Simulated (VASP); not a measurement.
# BaO (Fm-3m) in VASP: notebook

The runs below take BaO through single point, with LDA.

Program: VASP 6.6.1. These are calculated values, not measurements. Logs are shortened: lines on timing, memory, paths and dates and some standing lists are left out, and cuts for length are marked.

### Step 1. The cell of the first run

The structure is cubic, space group Fm-3m (No. 225). The conventional cell has a = 5.572 Å, b = 5.572 Å, c = 5.572 Å, α = 90.00°, β = 90.00°, γ = 90.00°. Within 3.7 Å of Ba (site symmetry m-3m) lie 6 O at 2.79 Å. O (site symmetry m-3m) has 6 Ba at 2.79 Å within 3.7 Å.

### Step 2. Single point, LDA (volume scaled by 1.04)

File INCAR:

```
SYSTEM = BaO
  PREC = Accurate
  ENCUT = 600
  EDIFF = 1E-6
  ISMEAR = -1
  SIGMA = 0.02
  LREAL = .False.
  LASPH = .True.
  NELM = 120
  ALGO = Normal
  ISIF = 2
  LWAVE = .False.
  LCHARG = .True.
  LELF = .True.
  LVHAR = .True.
  NBANDS = 15
  GGA_COMPAT = .False.
```

File KPOINTS:

```
Automatic mesh
0
Gamma
  8 8 8
  0 0 0
```

File POSCAR:

```
BaO
1.0
    0.0000000000      2.7861883605      2.7861883605
    2.7861883605      0.0000000000      2.7861883605
    2.7861883605      2.7861883605      0.0000000000
Ba O
1 1
Direct
    0.0000000000      0.0000000000      0.0000000000
    0.5000000000      0.5000000000      0.5000000000
```

Potentials or basis: VASP PAW LDA potentials, release 64 (Ba_sv, O).

On the command line:

```
> cat potpaw_LDA.64/Ba_sv/POTCAR potpaw_LDA.64/O/POTCAR > POTCAR
> mpirun -np 1 vasp_std > vasp.out
```

OUTCAR:

```text
SYSTEM = BaO
   PREC = Accurate
   ENCUT = 600
   EDIFF = 1E-6
   ISMEAR = -1
   LREAL = .False.
   LASPH = .True.
   NELM = 120
   ISIF = 2

 ion  position               nearest neighbor table
   1  0.000  0.000  0.000-   2 2.79   2 2.79   2 2.79   2 2.79   2 2.79   2 2.79
   2  0.500  0.500  0.500-   1 2.79   1 2.79   1 2.79   1 2.79   1 2.79   1 2.79

  LATTYP: Found a face centered cubic cell.
 ALAT       =     5.5723767210

  Lattice vectors:

 A1 = (   0.0000000000,   2.7861883605,   2.7861883605)
 A2 = (   2.7861883605,   0.0000000000,   2.7861883605)
 A3 = (   2.7861883605,   2.7861883605,   0.0000000000)

Analysis of symmetry for initial positions (statically):
=====================================================================
 Subroutine PRICEL returns:
 Original cell was already a primitive cell.

 Routine SETGRP: Setting up the symmetry group for a
 face centered cubic supercell.

 Subroutine GETGRP returns: Found 48 space group operations
 (whereof 48 operations were pure point group operations)
 out of a pool of 48 trial point group operations.

The static configuration has the point symmetry O_h .

Analysis of symmetry for dynamics (positions and initial velocities):
=====================================================================
 Subroutine PRICEL returns:
 Original cell was already a primitive cell.

 Routine SETGRP: Setting up the symmetry group for a
 face centered cubic supercell.

 Subroutine GETGRP returns: Found 48 space group operations
 (whereof 48 operations were pure point group operations)
 out of a pool of 48 trial point group operations.

The dynamic configuration has the point symmetry O_h .

 Subroutine INISYM returns: Found 48 space group operations
 (whereof 48 operations are pure point group operations),
 and found     1 'primitive' translations

----------------------------------------------------------------------------------------

                                     Primitive cell

  volume of cell :      43.2575

  direct lattice vectors                    reciprocal lattice vectors
     0.000000000  2.786188361  2.786188361    -0.179456639  0.179456639  0.179456639
     2.786188361  0.000000000  2.786188361     0.179456639 -0.179456639  0.179456639
     2.786188361  2.786188361  0.000000000     0.179456639  0.179456639 -0.179456639

  length of vectors
     3.940265367  3.940265367  3.940265367     0.310828017  0.310828017  0.310828017

  position of ions in fractional coordinates (direct lattice)
     0.000000000  0.000000000  0.000000000
     0.500000000  0.500000000  0.500000000

  ion indices of the primitive-cell ions
   primitive index   ion index
                 1           1
                 2           2

----------------------------------------------------------------------------------------

 KPOINTS: Automatic mesh

Automatic generation of k-mesh.
 Grid dimensions read from file:
 generate k-points for:    8    8    8

 Generating k-lattice:

  Cartesian coordinates                     Fractional coordinates (reciprocal lattice)
    -0.022432080  0.022432080  0.022432080     0.125000000  0.000000000  0.000000000
     0.022432080 -0.022432080  0.022432080     0.000000000  0.125000000  0.000000000
     0.022432080  0.022432080 -0.022432080     0.000000000  0.000000000  0.125000000

  Length of vectors
     0.038853502  0.038853502  0.038853502

  Shift w.r.t. Gamma in fractional coordinates (k-lattice)
     0.000000000  0.000000000  0.000000000

 Subroutine IBZKPT returns following result:
 ===========================================

 Found     29 irreducible k-points:

 Following reciprocal coordinates:
            Coordinates               Weight
  0.000000  0.000000  0.000000      1.000000
  0.125000  0.000000  0.000000      8.000000
  0.250000  0.000000  0.000000      8.000000
  0.375000  0.000000  0.000000      8.000000
  0.500000  0.000000  0.000000      4.000000
  0.125000  0.125000  0.000000      6.000000
[... 16 lines left out ...]
  0.500000  0.250000  0.125000     48.000000
 -0.375000  0.250000  0.125000     24.000000
 [... further k-points ...]
   k-points           NKPTS =     29   k-points in BZ     NKDIM =     29   number of bands    NBANDS=     15
   number of dos      NEDOS =    301   number of ions     NIONS =      2
   total plane-waves  NPLWV =  32768
   dimension x,y,z NGX =    32 NGY =   32 NGZ =   32
   dimension x,y,z NGXF=    64 NGYF=   64 NGZF=   64
   ions per type =               1   1
   NGX,Y,Z   is equivalent  to a cutoff of  13.50, 13.50, 13.50 a.u.
   NGXF,Y,Z  is equivalent  to a cutoff of  27.00, 27.00, 27.00 a.u.
 SYSTEM =  BaO
   PREC   = accura    normal or accurate (medium, high low for compatibility)
   ISTART =      0    job   : 0-new  1-cont  2-samecut
   ICHARG =      2    charge: 1-file 2-atom 10-const
   ISPIN  =      1    spin polarized calculation?
   LNONCOLLINEAR =      F non collinear calculations
   LSORBIT =      F    spin-orbit coupling
   LASPH  =      T    aspherical Exc in radial PAW
   ENCUT  =  600.0 eV  44.10 Ry    6.64 a.u.   7.87  7.87  7.87*2*pi/ulx,y,z
   NELM   =    120;   NELMIN=  2; NELMDL= -5     # of ELM steps
   EDIFF  = 0.1E-05   stopping-criterion for ELM
   LREAL  =      F    real-space projection
   EDIFFG = 0.1E-04   stopping-criterion for IOM
   NSW    =      0    number of steps for IOM
   IBRION =     -1    ionic relax: 0-MD 1-quasi-New 2-CG
   NFREE  =      0    steps in history (QN), initial steepest desc. (CG)
   ISIF   =      2    stress and relaxation
   ISYM   =      2    0-nonsym 1-usesym 2-fastsym
   POTIM  = 0.5000    time-step for ionic-motion
   TEBEG  =    0.0;   TEEND  =   0.0 temperature during run
   PSTRESS=    0.0 pullay stress
   NELECT =      16.0000    total number of electrons
   NUPDOWN=      -1.0000    fix difference up-down
   EMIN   =  10.00;   EMAX   =-10.00  energy-range for DOS
   EFERMI =   0.00;   METHOD = LEGACY
   ISMEAR =    -1;   SIGMA  =   0.02  broadening in eV -4-tet -1-fermi 0-gaus
   EFERMI_NEDOS =   21; number of points for ismear=-14 and -15
   IALGO  =     38    algorithm
   IMIX   =      4    mixing-type and parameters
     AMIX     =   0.40;   BMIX     =  1.00
     AMIX_MAG =   1.60;   BMIX_MAG =  1.00
  volume/ion in A,a.u.               =      21.63       145.96
  Fermi-wavevector in a.u.,A,eV,Ry     =   1.175153  2.220717 18.789431  1.380984
  Thomas-Fermi vector in A             =   2.311538
   LORBIT       =      0    0 simple, 1 ext, 2 COOP (PROOUT), +10 PAW based schemes
   GGA     = CA    functional components
   LHFCALC =     F    Hartree Fock is set to
   AEXX    =    0.0000 exact exchange contribution
   IVDW    =     0    specifies the selected vdW correction
   LEPSILON=     F    determine dielectric tensor
   LRPA    =     F    only Hartree local field effects (RPA)
 non-spin polarized calculation
  energy-cutoff  :      600.00
  volume of cell :       43.26
 maximum number of plane-waves:      1459
   NGX = 15   NGY = 15   NGZ = 15

 number of electron      16.0000002 magnetization

 Free energy of the ion-electron system (eV)
  ---------------------------------------------------
  ext. energy  EPLUGINS =         0.00000000
  ---------------------------------------------------
  free energy    TOTEN  =       -13.08745828 eV

  energy without entropy =      -13.08745828  energy(sigma->0) =      -13.08745828

 E-fermi :   1.7944     XC(G=0):  -9.9883

 val. band max:        1.4029910252   @ k =   0.5000   0.5000   0.0000
 cond. band min:       3.2927212399   @ k =   0.5000   0.5000   0.0000
 fundamental gap:      1.8897302147
 Fermi energy:         1.7943685693

 k-point     1 :       0.0000    0.0000    0.0000
  band No.  band energies     occupation
      1     -24.3373      2.00000
      2     -13.2331      2.00000
      3      -8.8852      2.00000
      4      -8.8852      2.00000
      5      -8.8852      2.00000
      6       1.0883      2.00000
      7       1.0883      2.00000
      8       1.0883      2.00000
      9       4.6596      0.00000
     10       6.0207      0.00000
     11       6.0207      0.00000
     12       6.0207      0.00000
     13       8.2896      0.00000
     14       8.2896      0.00000
     15      11.0818      0.00000

 k-point     2 :       0.1250    0.0000    0.0000
  band No.  band energies     occupation
      1     -24.3028      2.00000
      2     -13.3417      2.00000
      3      -8.9154      2.00000
      4      -8.9035      2.00000
      5      -8.9035      2.00000
      6       0.7375      2.00000
      7       0.8915      2.00000
      8       0.8915      2.00000
      9       5.3082      0.00000
     10       5.8831      0.00000
     11       6.3088      0.00000
     12       6.3088      0.00000
     13       8.6804      0.00000
     14       8.6804      0.00000
     15      12.0460      0.00000

 k-point     3 :       0.2500    0.0000    0.0000
  band No.  band energies     occupation
      1     -24.2176      2.00000
      2     -13.6034      2.00000
      3      -8.9831      2.00000
      4      -8.9468      2.00000
      5      -8.9468      2.00000
      6       0.0953      2.00000
      7       0.4716      2.00000
      8       0.4716      2.00000
      9       5.7596      0.00000
     10       6.8985      0.00000
     11       7.0886      0.00000
     12       7.0886      0.00000
     13       9.6507      0.00000
     14       9.6507      0.00000
     15      14.1205      0.00000
[... 343 lines left out ...]
 k-point    23 :       0.5000    0.2500    0.1250
  band No.  band energies     occupation
      1     -24.0864      2.00000
      2     -13.7515      2.00000
      3      -9.4813      2.00000
      4      -9.3439      2.00000
      5      -8.9952      2.00000
      6      -0.0217      2.00000
      7       0.2610      2.00000
      8       0.8649      2.00000
      9       5.4348      0.00000
     10       7.2304      0.00000
     11       8.6557      0.00000
     12       8.8164      0.00000
     13      10.8066      0.00000
     14      12.1884      0.00000
     15      13.8597      0.00000

 k-point    24 :      -0.3750    0.2500    0.1250
  band No.  band energies     occupation
      1     -24.0570      2.00000
      2     -13.7992      2.00000
      3      -9.5023      2.00000
      4      -9.4881      2.00000
      5      -8.9852      2.00000
      6      -0.1161      2.00000
      7       0.4924      2.00000
      8       0.5677      2.00000
      9       6.1392      0.00000
     10       6.7391      0.00000
     11       9.1235      0.00000
     12       9.1867      0.00000
     13      11.3765      0.00000
     14      12.9331      0.00000
     15      13.1990      0.00000

 [... further k-points ...]
[... 5 lines left out ...]
  --------------------------------------------------------------------------------------
  -------------------------------------------------------------------------------------
  Total       -1.0398350     -1.0398350     -1.0398350      0.0000000      0.0000000     -0.0000000
  in kB      -38.5135545    -38.5135545    -38.5135545      0.0000000      0.0000000     -0.0000000
  external PRESSURE =     -38.5135545 kB  Pullay stress =       0.0000000 kB

 VOLUME and BASIS-vectors are now :
 -----------------------------------------------------------------------------
  energy-cutoff  :      600.00
  volume of cell :       43.26
      direct lattice vectors                 reciprocal lattice vectors
     0.000000000  2.786188361  2.786188361    -0.179456639  0.179456639  0.179456639
     2.786188361  0.000000000  2.786188361     0.179456639 -0.179456639  0.179456639
     2.786188361  2.786188361  0.000000000     0.179456639  0.179456639 -0.179456639

 POSITION                                       TOTAL-FORCE (eV/Angst)
 -----------------------------------------------------------------------------------
      0.00000      0.00000      0.00000        -0.000000     -0.000000      0.000000
      2.78619      2.78619      2.78619         0.000000      0.000000     -0.000000
 -----------------------------------------------------------------------------------
    total drift:                                0.000000     -0.000000      0.000000

  FREE ENERGIE OF THE ION-ELECTRON SYSTEM (eV)
  ---------------------------------------------------
  free  energy   TOTEN  =       -13.0874582755 eV

  energy  without entropy=      -13.0874582755  energy(sigma->0) =      -13.08745828
```

Run time: 34 s. Hardware: 1 thread of Intel Xeon 8259CL, shared host; peak memory 0.16 GiB.

Results:

| Quantity | Value |
| --- | --- |
| Free energy | -13.0875 eV |
| Pressure | -3.9 GPa |
| Band gap on the k mesh | 1.89 eV, direct |

Caveat: spin-orbit coupling is left out, which moves the levels of the heavy elements.

### Step 3. Single point, LDA (volume scaled by 1.02)

File INCAR:

```
SYSTEM = BaO
  PREC = Accurate
  ENCUT = 600
  EDIFF = 1E-6
  ISMEAR = -1
  SIGMA = 0.02
  LREAL = .FALSE.
  LASPH = .TRUE.
  NELM = 120
  ALGO = Normal
  ISIF = 2
  LWAVE = .FALSE.
  LCHARG = .FALSE.
  GGA = CA
  NBANDS = 15
  GGA_COMPAT = .FALSE.
```

File KPOINTS:

```
regular mesh
0
G
  8 8 8
  0 0 0
```

File POSCAR:

```
BaO
1.0
    0.0000000000      2.7682124513      2.7682124513
    2.7682124513      0.0000000000      2.7682124513
    2.7682124513      2.7682124513      0.0000000000
Ba O
1 1
Direct
    0.0000000000      0.0000000000      0.0000000000
    0.5000000000      0.5000000000      0.5000000000
```

Potentials or basis: VASP PAW LDA potentials, release 64 (Ba_sv, O).

On the command line:

```
> cat potpaw_LDA.64/Ba_sv/POTCAR potpaw_LDA.64/O/POTCAR > POTCAR
> mpirun -np 1 vasp_std > vasp.out
```

OUTCAR:

```text
SYSTEM = BaO
   PREC = Accurate
   ENCUT = 600
   EDIFF = 1E-6
   ISMEAR = -1
   LREAL = .FALSE.
   LASPH = .TRUE.
   NELM = 120
   ISIF = 2
   GGA = CA

 ion  position               nearest neighbor table
   1  0.000  0.000  0.000-   2 2.77   2 2.77   2 2.77   2 2.77   2 2.77   2 2.77
   2  0.500  0.500  0.500-   1 2.77   1 2.77   1 2.77   1 2.77   1 2.77   1 2.77

  LATTYP: Found a face centered cubic cell.
 ALAT       =     5.5364249026

  Lattice vectors:

 A1 = (   0.0000000000,   2.7682124513,   2.7682124513)
 A2 = (   2.7682124513,   0.0000000000,   2.7682124513)
 A3 = (   2.7682124513,   2.7682124513,   0.0000000000)

Analysis of symmetry for initial positions (statically):
=====================================================================
 Subroutine PRICEL returns:
 Original cell was already a primitive cell.

 Routine SETGRP: Setting up the symmetry group for a
 face centered cubic supercell.

 Subroutine GETGRP returns: Found 48 space group operations
 (whereof 48 operations were pure point group operations)
 out of a pool of 48 trial point group operations.

The static configuration has the point symmetry O_h .

Analysis of symmetry for dynamics (positions and initial velocities):
[... 164 lines left out ...]

 k-point     1 :       0.0000    0.0000    0.0000
  band No.  band energies     occupation
      1     -24.2037      2.00000
      2     -13.1546      2.00000
      3      -8.7140      2.00000
      4      -8.7140      2.00000
      5      -8.7140      2.00000
      6       1.1752      2.00000
      7       1.1752      2.00000
      8       1.1752      2.00000
      9       4.8750      0.00000
     10       6.1450      0.00000
     11       6.1450      0.00000
     12       6.1450      0.00000
     13       8.4631      0.00000
     14       8.4631      0.00000
[... 401 lines left out ...]
      2     -13.7634      2.00000
      3      -9.3682      2.00000
      4      -9.3509      2.00000
      5      -8.8157      2.00000
      6      -0.0544      2.00000
      7       0.5810      2.00000
      8       0.6533      2.00000
      9       6.2849      0.00000
     10       6.8930      0.00000
     11       9.3697      0.00000
     12       9.3903      0.00000
     13      11.6408      0.00000
     14      13.2070      0.00000
     15      13.4951      0.00000

 [... further k-points ...]
[... 5 lines left out ...]
  --------------------------------------------------------------------------------------
  -------------------------------------------------------------------------------------
  Total       -0.6615439     -0.6615439     -0.6615439      0.0000000      0.0000000     -0.0000000
  in kB      -24.9827952    -24.9827952    -24.9827952      0.0000000      0.0000000     -0.0000000
  external PRESSURE =     -24.9827952 kB  Pullay stress =       0.0000000 kB

 VOLUME and BASIS-vectors are now :
 -----------------------------------------------------------------------------
  energy-cutoff  :      600.00
  volume of cell :       42.43
      direct lattice vectors                 reciprocal lattice vectors
     0.000000000  2.768212451  2.768212451    -0.180621975  0.180621975  0.180621975
     2.768212451  0.000000000  2.768212451     0.180621975 -0.180621975  0.180621975
     2.768212451  2.768212451  0.000000000     0.180621975  0.180621975 -0.180621975

 POSITION                                       TOTAL-FORCE (eV/Angst)
 -----------------------------------------------------------------------------------
      0.00000      0.00000      0.00000         0.000000      0.000000     -0.000000
      2.76821      2.76821      2.76821         0.000000      0.000000      0.000000
 -----------------------------------------------------------------------------------
    total drift:                                0.000000     -0.000000      0.000000

  FREE ENERGIE OF THE ION-ELECTRON SYSTEM (eV)
  ---------------------------------------------------
  free  energy   TOTEN  =       -13.1032827017 eV

  energy  without entropy=      -13.1032827017  energy(sigma->0) =      -13.10328270
```

Wall time 30 s (1 thread of Intel Xeon 8259CL, shared host); peak memory 0.16 GiB.

What came out:

* Free energy: -13.1033 eV
* Pressure: -2.5 GPa
* Band gap on the k mesh: 1.82 eV, direct

Caveat: spin-orbit coupling is left out, which moves the levels of the heavy elements.

### Step 4. Single point, LDA (volume scaled by 1.06)

File INCAR:

```
PREC = Accurate
ENCUT = 600
EDIFF = 1E-6
ISMEAR = -1
SIGMA = 0.02
LREAL = False
LASPH = True
NELM = 120
ALGO = Normal
ISIF = 2
LWAVE = False
LCHARG = True
LELF = True
LVHAR = True
NBANDS = 15
GGA_COMPAT = False
```

File KPOINTS:

```
regular mesh
0
Gamma
  8 8 8
```

File POSCAR:

```
BaO
1.0
    0.0000000000      2.8039352617      2.8039352617
    2.8039352617      0.0000000000      2.8039352617
    2.8039352617      2.8039352617      0.0000000000
Ba O
1 1
Direct
    0.0000000000      0.0000000000      0.0000000000
    0.5000000000      0.5000000000      0.5000000000
```

On the command line:

```
> cat potpaw_LDA.64/Ba_sv/POTCAR potpaw_LDA.64/O/POTCAR > POTCAR
> mpirun -np 1 vasp_std > vasp.out
```

Wall time 33 s (1 thread of Intel Xeon 8259CL, shared host); peak memory 0.16 GiB.

Results (log left out):

| Property | Result |
| --- | --- |
| Free energy | -13.0651 eV |
| Pressure | -5.1 GPa |
| Band gap on the k mesh | 1.95 eV, direct |

Levels at points of the mesh, in eV from the valence-band top:
```tsv
k point	band 6	band 7	band 8	band 9	band 10	band 11
(0.00, 0.00, 0.00)	-0.27	-0.27	-0.27	3.18	4.63	4.63
(0.50, 0.00, 0.00)	-1.93	-1.35	-1.35	4.79	7.03	7.03
(0.50, 0.50, 0.00)	-0.11	-0.11	0.00	1.95	5.80	8.76
```

Caveat: spin-orbit coupling is left out, which moves the levels of the heavy elements. A k mesh can miss the band edges.

### Step 5. Overview

```csv
cell,gap on the mesh (eV),pressure (GPa)
"a = 3.940 Å, angles 60.0°, 2 atoms",1.89,-3.9
"a = 3.915 Å, angles 60.0°, 2 atoms",1.82,-2.5
"a = 3.965 Å, angles 60.0°, 2 atoms",1.95,-5.1
```

Alike in all rows: task single point; level LDA; potentials or basis VASP PAW LDA potentials, release 64 (Ba_sv, O); no spin polarisation; k mesh 8 × 8 × 8; cutoff (eV) 600; smearing fermi-dirac 0.02 eV.

Caveats: spin-orbit coupling is left out, which moves the levels of the heavy elements.

Total energies depend on the potentials used, so only differences within one code and one set of settings carry meaning.
